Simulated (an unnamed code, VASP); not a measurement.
# Mg in VASP and in the unnamed code

```
Mg
1.0
     2.86244    0.00000    0.00000
     0.00000    2.86244    0.00000
     0.00000    0.00000    2.86244
Mg
1
Direct
  0.00000 0.00000 0.00000
```

Alike in both runs: task relaxation of cell and atoms; functional PBE; k mesh 6 × 6 × 6; occupations gaussian, width 0.1 eV; no spin polarisation.

|  | VASP | unnamed code |
| --- | --- | --- |
| version | VASP 6.6.1 | unnamed code |
| potentials or method | VASP PAW PBE potentials, release 64 (Mg) | scalar-relativistic, plane waves, PAW |
| plane-wave cutoff (eV) | 600 | 420 |
| valence electrons in the cell | 2 | 10 |

```csv
,VASP,unnamed code,unnamed code less VASP
"gap on the k mesh at the Fermi level, each at its own relaxed structure (eV)",none,none,-
relaxed volume (Å³/atom),28.09,27.97,-0.120
relaxed length of the cell vector where the two differ most in proportion (Å),3.040,3.035,-0.0043
```

A gap of «none» marks a metal or a gap that the smearing closes. VASP's potentials hold 2 valence electrons a cell and the unnamed code's 10, so a difference there can come from the potentials and not from the codes.

The k mesh is coarse, so the values compare programs but aren't converged. Noted on VASP's run: the volume moved by over 15 %.
